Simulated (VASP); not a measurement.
# Cd12H (a cell with a defect) in VASP: relaxation of the atoms with LDA

Aim: the relaxation of the atoms of Cd12H (a cell with a defect) with LDA.

All numbers are computed with VASP 6.6.1; they aren't measurements. Logs are shortened: lines on timing, memory, paths and dates and some standing lists are left out, and cuts for length are marked.

**1. The cell of the first run**

The cell holds a defect, 13 atoms: a = 5.960 Å, b = 8.940 Å, c = 5.620 Å, α = 90.00°, β = 90.00°, γ = 120.00°.

**2. Relaxation of the atoms, LDA**

File INCAR:

```
  PREC = Accurate
  ENCUT = 520
  EDIFF = 1E-6
  ISMEAR = -1
  SIGMA = 0.1
  LREAL = F
  LASPH = T
  NELM = 80
  ALGO = Normal
  ISIF = 2
  LWAVE = F
  LCHARG = F
  GGA = CA
  IBRION = 2
  NSW = 45
  EDIFFG = -0.08
  LUSENCCL = F
```

File KPOINTS:

```
Automatic mesh
0
Gamma
  3 2 3
```

File POSCAR:

```
Cd12H
1.0
    5.9600000000      0.0000000000      0.0000000000
   -4.4700000000      7.7422670000      0.0000000000
    0.0000000000      0.0000000000      5.6202800000
Cd H
12 1
Direct
    0.0000000000      0.0000000000      0.0000000000
    0.1666667000      0.2222222000      0.5000000000
    0.0000000000      0.3333333000      0.0000000000
    0.1666667000      0.5555556000      0.5000000000
    0.0000000000      0.6666667000      0.0000000000
    0.1666667000      0.8888889000      0.5000000000
    0.5000000000      0.0000000000      0.0000000000
    0.6666667000      0.2222222000      0.5000000000
    0.5000000000      0.3333333000      0.0000000000
    0.6666667000      0.5555556000      0.5000000000
    0.5000000000      0.6666667000      0.0000000000
    0.6666667000      0.8888889000      0.5000000000
    0.0122489000      0.3347012000      0.6447549000
```

Potentials or basis: VASP PAW LDA potentials, release 64 (Cd, H).

Command:

```
$ cat potpaw_LDA.64/Cd/POTCAR potpaw_LDA.64/H/POTCAR > POTCAR
$ mpirun -np 1 vasp_std > vasp.out
```

OUTCAR:

```text
PREC = Accurate
   ENCUT = 520
   EDIFF = 1E-6
   ISMEAR = -1
   LREAL = F
   LASPH = T
   NELM = 80
   ISIF = 2
   GGA = CA
   IBRION = 2
   NSW = 45
   EDIFFG = -0.08

 ion  position               nearest neighbor table
   1  0.000  0.000  0.000-   3 2.98   5 2.98   9 2.98  11 2.98   7 2.98   7 2.98   2 3.29   2 3.29
                            12 3.29  12 3.29   6 3.29   6 3.29
   2  0.167  0.222  0.500-  13 1.86   6 2.98  12 2.98   8 2.98   8 2.98  10 2.98   4 2.98   1 3.29
                             1 3.29   9 3.29   9 3.29   3 3.29   3 3.29
   3  0.000  0.333  0.000-  13 2.00   1 2.98   7 2.98   9 2.98   9 2.98  11 2.98   5 2.98   8 3.29
                             8 3.29   2 3.29   2 3.29   4 3.29   4 3.29
   4  0.167  0.556  0.500-  13 1.89   6 2.98  12 2.98  10 2.98  10 2.98   8 2.98   2 2.98  11 3.29
                            11 3.29   5 3.29   5 3.29   3 3.29   3 3.29
   5  0.000  0.667  0.000-   1 2.98   7 2.98  11 2.98  11 2.98   9 2.98   3 2.98   6 3.29   6 3.29
                            10 3.29  10 3.29   4 3.29   4 3.29
   6  0.167  0.889  0.500-   2 2.98   4 2.98   8 2.98  10 2.98  12 2.98  12 2.98   5 3.29   5 3.29
                             7 3.29   7 3.29   1 3.29   1 3.29
   7  0.500  0.000  0.000-   9 2.98  11 2.98   3 2.98   5 2.98   1 2.98   1 2.98   8 3.29   8 3.29
                             6 3.29   6 3.29  12 3.29  12 3.29
   8  0.667  0.222  0.500-  13 1.96  12 2.98   6 2.98   2 2.98   2 2.98   4 2.98  10 2.98   7 3.29
                             7 3.29   3 3.29   3 3.29   9 3.29   9 3.29
   9  0.500  0.333  0.000-   7 2.98   1 2.98   3 2.98   3 2.98   5 2.98  11 2.98   2 3.29   2 3.29
                             8 3.29   8 3.29  10 3.29  10 3.29
  10  0.667  0.556  0.500-  12 2.98   6 2.98   4 2.98   4 2.98   2 2.98   8 2.98   5 3.29   5 3.29
                            11 3.29  11 3.29   9 3.29   9 3.29
  11  0.500  0.667  0.000-   7 2.98   1 2.98   5 2.98   5 2.98   3 2.98   9 2.98  12 3.29  12 3.29
                             4 3.29   4 3.29  10 3.29  10 3.29
  12  0.667  0.889  0.500-   8 2.98  10 2.98   2 2.98   4 2.98   6 2.98   6 2.98  11 3.29  11 3.29
                             1 3.29   1 3.29   7 3.29   7 3.29
  13  0.012  0.335  0.645-   2 1.86   4 1.89   8 1.96   3 2.00

  LATTYP: Found a simple monoclinic cell.
 ALAT       =     5.9600000000
 B/A-ratio  =     0.9430000000
 C/A-ratio  =     1.3228756374
 COS(beta)  =    -0.1889822391

  Lattice vectors:

 A1 = (   5.9600000000,   0.0000000000,   0.0000000000)
 A2 = (   0.0000000000,   0.0000000000,   5.6202800000)
 A3 = (  -1.4900000000,  -7.7422670000,   0.0000000000)

Analysis of symmetry for initial positions (statically):
=====================================================================
 Subroutine PRICEL returns:
 Original cell was already a primitive cell.

 Routine SETGRP: Setting up the symmetry group for a
 simple monoclinic supercell.

 Subroutine GETGRP returns: Found  1 space group operations
 (whereof  1 operations were pure point group operations)
 out of a pool of  4 trial point group operations.

The static configuration has the point symmetry C_1 .

Analysis of symmetry for dynamics (positions and initial velocities):
=====================================================================
 Subroutine PRICEL returns:
 Original cell was already a primitive cell.

 Routine SETGRP: Setting up the symmetry group for a
 simple monoclinic supercell.

 Subroutine GETGRP returns: Found  1 space group operations
 (whereof  1 operations were pure point group operations)
 out of a pool of  4 trial point group operations.

The dynamic configuration has the point symmetry C_1 .

 Subroutine INISYM returns: Found  1 space group operations
 (whereof  1 operations are pure point group operations),
 and found     1 'primitive' translations

----------------------------------------------------------------------------------------

                                     Primitive cell

  volume of cell :     259.3417

  direct lattice vectors                    reciprocal lattice vectors
     5.960000000  0.000000000  0.000000000     0.167785235  0.096870852 -0.000000000
    -4.470000000  7.742267000  0.000000000     0.000000000  0.129161136  0.000000000
     0.000000000  0.000000000  5.620280000     0.000000000 -0.000000000  0.177927078

  length of vectors
[... 76 lines left out ...]
 Found     10 irreducible k-points:

 Following reciprocal coordinates:
            Coordinates               Weight
  0.000000  0.000000  0.000000      1.000000
  0.333333  0.000000  0.000000      2.000000
  0.000000  0.500000  0.000000      1.000000
  0.333333  0.500000  0.000000      2.000000
  0.000000  0.000000  0.333333      2.000000
  0.333333  0.000000  0.333333      2.000000
 -0.333333  0.000000  0.333333      2.000000
  0.000000  0.500000  0.333333      2.000000
  0.333333  0.500000  0.333333      2.000000
 -0.333333  0.500000  0.333333      2.000000
   k-points           NKPTS =     10   k-points in BZ     NKDIM =     10   number of bands    NBANDS=     87
   number of dos      NEDOS =    301   number of ions     NIONS =     13
   total plane-waves  NPLWV = 141120
   dimension x,y,z NGX =    48 NGY =   70 NGZ =   42
   dimension x,y,z NGXF=    96 NGYF=  140 NGZF=   84
   ions per type =              12   1
   NGX,Y,Z   is equivalent  to a cutoff of  13.39, 13.02, 12.42 a.u.
   NGXF,Y,Z  is equivalent  to a cutoff of  26.78, 26.03, 24.85 a.u.
 SYSTEM =  unknown system
   PREC   = accura    normal or accurate (medium, high low for compatibility)
   ISTART =      0    job   : 0-new  1-cont  2-samecut
   ICHARG =      2    charge: 1-file 2-atom 10-const
   ISPIN  =      1    spin polarized calculation?
   LNONCOLLINEAR =      F non collinear calculations
   LSORBIT =      F    spin-orbit coupling
   LASPH  =      T    aspherical Exc in radial PAW
   ENCUT  =  520.0 eV  38.22 Ry    6.18 a.u.  11.08 16.62 10.45*2*pi/ulx,y,z
   NELM   =     80;   NELMIN=  2; NELMDL= -5     # of ELM steps
   EDIFF  = 0.1E-05   stopping-criterion for ELM
   LREAL  =      F    real-space projection
   EDIFFG = -.8E-01   stopping-criterion for IOM
   NSW    =     45    number of steps for IOM
   IBRION =      2    ionic relax: 0-MD 1-quasi-New 2-CG
   NFREE  =      1    steps in history (QN), initial steepest desc. (CG)
   ISIF   =      2    stress and relaxation
   ISYM   =      2    0-nonsym 1-usesym 2-fastsym
   POTIM  = 0.5000    time-step for ionic-motion
   TEBEG  =    0.0;   TEEND  =   0.0 temperature during run
   PSTRESS=    0.0 pullay stress
   NELECT =     145.0000    total number of electrons
   NUPDOWN=      -1.0000    fix difference up-down
   EMIN   =  10.00;   EMAX   =-10.00  energy-range for DOS
   EFERMI =   0.00;   METHOD = LEGACY
   ISMEAR =    -1;   SIGMA  =   0.10  broadening in eV -4-tet -1-fermi 0-gaus
   EFERMI_NEDOS =   21; number of points for ismear=-14 and -15
   IALGO  =     38    algorithm
   IMIX   =      4    mixing-type and parameters
     AMIX     =   0.40;   BMIX     =  1.00
     AMIX_MAG =   1.60;   BMIX_MAG =  1.00
  volume/ion in A,a.u.               =      19.95       134.62
  Fermi-wavevector in a.u.,A,eV,Ry     =   1.348673  2.548623 24.747899  1.818919
  Thomas-Fermi vector in A             =   2.476323
   LORBIT       =      0    0 simple, 1 ext, 2 COOP (PROOUT), +10 PAW based schemes
   GGA     = CA    functional components
   LHFCALC =     F    Hartree Fock is set to
   AEXX    =    0.0000 exact exchange contribution
   IVDW    =     0    specifies the selected vdW correction
   LEPSILON=     F    determine dielectric tensor
   LRPA    =     F    only Hartree local field effects (RPA)
 conjugate gradient relaxation of ions
 non-spin polarized calculation
  energy-cutoff  :      520.00
  volume of cell :      259.34
 maximum number of plane-waves:      7003
 NGX is ok and might be reduce to    48

--------------------------------------- Ionic step        1  -------------------------------------------

 number of electron     144.9999985 magnetization

 Free energy of the ion-electron system (eV)
  ---------------------------------------------------
  ext. energy  EPLUGINS =         0.00000000
  ---------------------------------------------------
  free energy    TOTEN  =       -20.31212996 eV

  energy without entropy =      -20.12873012  energy(sigma->0) =      -20.22043004

------------------------ aborting loop because EDIFF is reached ----------------------------------------

  FORCE on cell =-STRESS in cart. coord.  units (eV):
  Direction    XX          YY          ZZ          XY          YZ          ZX
  --------------------------------------------------------------------------------------
  -------------------------------------------------------------------------------------
  Total       -2.2735551     -2.7014726     -1.9996014      0.2996635     -0.0012268      0.0443209
  in kB      -14.0457102    -16.6893261    -12.3532623      1.8512796     -0.0075791      0.2738082
  external PRESSURE =     -14.3627662 kB  Pullay stress =       0.0000000 kB
[... 122 lines left out ...]
  FREE ENERGIE OF THE ION-ELECTRON SYSTEM (eV)
  ---------------------------------------------------
  free  energy   TOTEN  =       -20.5712775911 eV

  energy  without entropy=      -20.3900863134  energy(sigma->0) =      -20.48068195

[... ionic steps 4 to 9 ...]

--------------------------------------- Ionic step       10  -------------------------------------------

 number of electron     145.0000014 magnetization

------------------------ aborting loop because EDIFF is reached ----------------------------------------
[... 89 lines left out ...]
--------------------------------------- Ionic step       12  -------------------------------------------

 number of electron     145.0000011 magnetization

 Free energy of the ion-electron system (eV)
  ---------------------------------------------------
  ext. energy  EPLUGINS =         0.00000000
  ---------------------------------------------------
  free energy    TOTEN  =       -20.66896701 eV

  energy without entropy =      -20.51190247  energy(sigma->0) =      -20.59043474

 E-fermi :   3.0759     XC(G=0): -11.4130

 val. band max:        3.0345733516   @ k =   0.3333   0.5000   0.0000
 cond. band min:       3.0931624507   @ k =   0.0000   0.5000   0.0000
 fundamental gap:      0.0585890991
 Fermi energy:         3.0759023485

 k-point     1 :       0.0000    0.0000    0.0000
  band No.  band energies     occupation
      1      -7.3141      2.00000
      2      -7.1921      2.00000
      3      -7.1038      2.00000
      4      -7.0591      2.00000
      5      -7.0321      2.00000
      6      -6.9811      2.00000
[... 859 lines left out ...]
     83       8.0387      0.00000
     84       8.1291      0.00000
 [bands above 84 left out]

------------------------ aborting loop because EDIFF is reached ----------------------------------------

  FORCE on cell =-STRESS in cart. coord.  units (eV):
  Direction    XX          YY          ZZ          XY          YZ          ZX
  --------------------------------------------------------------------------------------
  -------------------------------------------------------------------------------------
  Total       -3.1721464     -3.7104973     -2.5765363      0.3873523      0.2135310      0.1601292
  in kB      -19.5970836    -22.9229412    -15.9174866      2.3930091      1.3191654      0.9892562
  external PRESSURE =     -19.4791705 kB  Pullay stress =       0.0000000 kB
[... 28 lines left out ...]
  FREE ENERGIE OF THE ION-ELECTRON SYSTEM (eV)
  ---------------------------------------------------
  free  energy   TOTEN  =       -20.6689670136 eV

  energy  without entropy=      -20.5119024743  energy(sigma->0) =      -20.59043474

 reached required accuracy - stopping structural energy minimisation
```

Run time: 12 min. Hardware: 1 × NVIDIA H100 80GB with 1 thread of Intel Xeon Platinum 8481C at 2.70GHz (Sapphire Rapids), shared host; peak memory 1.4 GiB.

Results:

```yaml
Free_energy: -20.6690 eV
Energy_gained_by_relaxing: 27.4 meV/atom
Ionic_steps: 12
Pressure_after_relaxing: -1.9 GPa
Largest_force_after_relaxing: 0.077 eV/Å
Band_gap_on_the_k_mesh: zero (an odd number of electrons rules out a gap without spin polarisation)
```

Forces on the atoms (eV/Å):
```
Cd  -0.003  0.021  0.048
Cd  -0.053 -0.039 -0.037
Cd   0.020 -0.013 -0.027
Cd  -0.020 -0.049 -0.056
Cd  -0.004  0.019  0.044
Cd  -0.005  0.013 -0.026
Cd   0.009  0.004  0.040
Cd   0.041 -0.005 -0.059
Cd  -0.028 -0.009  0.005
Cd   0.022  0.072 -0.003
Cd   0.007  0.009  0.068
Cd   0.008 -0.026 -0.006
H    0.007  0.002  0.010
```

Stress tensor (GPa, compression positive):
```
-1.96  0.24  0.10
 0.24 -2.29  0.13
 0.10  0.13 -1.59
```

The path:
```csv
step,energy change (eV),largest force (eV/Å),pressure (GPa)
1,0.0000,1.3465,-1.44
2,-0.1843,0.6256,-1.73
3,-0.2591,0.3012,-1.79
4,-0.2594,0.3075,-1.79
5,-0.2756,0.2465,-1.84
6,-0.2997,0.2026,-1.92
7,-0.3001,0.2157,-1.93
8,-0.3163,0.2103,-1.96
9,-0.3336,0.2018,-1.99
10,-0.3342,0.2406,-1.99
11,-0.3520,0.1367,-1.98
12,-0.3568,0.0774,-1.95
```

Final structure:
```yaml
crystal:
  lattice:
    - [5.96000, 0.00000, 0.00000]
    - [-4.47000, 7.74227, 0.00000]
    - [0.00000, 0.00000, 5.62028]
  atoms:
    - { symbol: Cd, position: [0.00158, 0.99851, 0.99096] }
    - { symbol: Cd, position: [0.17497, 0.21804, 0.46645] }
    - { symbol: Cd, position: [0.99938, 0.33383, 0.04220] }
    - { symbol: Cd, position: [0.17849, 0.56916, 0.47362] }
    - { symbol: Cd, position: [0.00239, 0.66862, 0.99240] }
    - { symbol: Cd, position: [0.15877, 0.88480, 0.51278] }
    - { symbol: Cd, position: [0.49842, 0.99851, 0.98726] }
    - { symbol: Cd, position: [0.65160, 0.21407, 0.47566] }
    - { symbol: Cd, position: [0.50331, 0.33451, 0.98562] }
    - { symbol: Cd, position: [0.66435, 0.55171, 0.51063] }
    - { symbol: Cd, position: [0.50408, 0.66894, 0.99353] }
    - { symbol: Cd, position: [0.67024, 0.89158, 0.51869] }
    - { symbol: H, position: [0.00468, 0.33575, 0.69495] }
```

Caveat: the k points lie up to 0.41 Å⁻¹ apart, too coarse for converged energies and pressures of a metal; the relaxation stopped at a loose force limit of 0.08 eV/Å, so its end isn't a converged minimum.

The gap in the log of VASP goes by the Fermi energy; the results here count the filled bands.